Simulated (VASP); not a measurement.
Nd2AlAs3: single point with PBE

Nd2AlAs3:

```xyz
6
Lattice="4.4799 0.0000 0.0000 -2.2399 3.8797 0.0000 0.0000 0.0000 8.1168" Properties=species:S:1:pos:R:3 pbc="T T T"
Nd    0.0000    0.0000    2.1150
Nd    0.0000    0.0000    6.0019
Al    0.0000    2.5865    0.0000
As    0.0000    2.5865    4.0584
As    2.2399    1.2932    0.0000
As    2.2399    1.2932    4.0584
```

The cell was generated, and may not be a known phase.

- Program: VASP 6.6.1
- Task: single point
- Functional: PBE
- Potentials or basis: VASP PAW PBE potentials, release 64 (Nd, Al, As)
- Cutoff: 690 eV
- k mesh: 6 × 6 × 2
- Occupations: gaussian, width 0.1 eV
- Spin: no spin polarisation

- Pressure: -3.6 GPa
- Largest force: 0.182 eV/Å
- Band gap on the k mesh: zero (bands 23 and 24 overlap by 0.10 eV)

Forces on the atoms (eV/Å):
```
Nd   0.000  0.000  0.182
Nd   0.000  0.000 -0.182
Al   0.000  0.000  0.000
As   0.000  0.000  0.000
As   0.000  0.000  0.000
As   0.000  0.000  0.000
```

Stress tensor (GPa, compression positive):
```
-3.28  0.00  0.00
 0.00 -3.28  0.00
 0.00  0.00 -4.13
```

Levels at points of the mesh, in eV from the Fermi level:
```
           k point  band 20  band 21  band 22  band 23  band 24  band 25
(0.00, 0.00, 0.00)    -1.14    -0.52    -0.35    -0.07    -0.07    -0.03
(0.50, 0.00, 0.00)    -0.21     0.00     0.01     0.01     0.02     0.03
(0.00, 0.00, 0.50)    -1.00    -0.09    -0.09    -0.08    -0.06     0.05
(0.50, 0.00, 0.50)    -0.82     0.00     0.01     0.03     0.05     0.08
```

Run time: 5.1 min on 4 MPI ranks on Intel(R) Xeon(R) 6975P-C (Granite Rapids) (shared host), peak memory 0.46 GiB a rank.

Caveat: the k points lie up to 0.39 Å⁻¹ apart; spin-orbit coupling is left out, which moves the levels of the heavy elements; semilocal functionals describe open f shells poorly, which spoils levels, moments and volumes. Spin polarisation is off, so any magnetic state and its effect on volume and gap are missing.
